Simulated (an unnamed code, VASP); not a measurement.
**One calculation of Ti, two programs**

```
Ti
1.0
     2.83200    0.00000    0.00000
    -1.41600    2.45258    0.00000
     0.00000    0.00000    4.87344
Ti
2
Direct
  0.33333 0.66667 0.25000
  0.66667 0.33333 0.75000
```

Change from the starting cell: strain -0.040 along x and y, +0.040 along z, atoms carried along.

Alike in both runs: task single point; functional PBEsol; k mesh 18 × 18 × 10; occupations gaussian, width 0.15 eV; no spin polarisation.

```csv
,VASP,unnamed code
version,VASP 6.6.1,unnamed code
potentials or method,"VASP PAW PBE potentials, release 64 (Ti_sv)","scalar-relativistic, plane waves, PAW"
plane-wave cutoff (eV),520,420
valence electrons in the cell,24,24
```

```tsv
	VASP	unnamed code	unnamed code less VASP
gap on the k mesh at the Fermi level (eV)	none	none	-
pressure (GPa)	-1.7	-1.4	+0.32
traceless stress, the component that is largest in VASP (GPa)	-5.74	-5.79	-0.056
```

VASP's potentials were made for PBE, not for PBEsol. A gap of «none» marks a metal or a gap that the smearing closes.

How long it took:

|  | VASP | unnamed code |
| --- | --- | --- |
| wall time | not given | 14 s |
| run on | 1 core | 1 thread |
| processor | AMD EPYC 9R45 (Zen 5) | Intel Xeon at 2.5 GHz (Skylake/Cascade Lake) |
| launch command | `mpirun -np 1 vasp_std > vasp.out` | `dft run input.yaml --threads 1 --pin off --max-ram 2560MiB --backend cpu --events-out ev --progress --plain --runs-dir out` |

Each run was timed once on a host shared with other jobs, which can slow it. A run may also have computed things that aren't shown. The unnamed code was a development build.
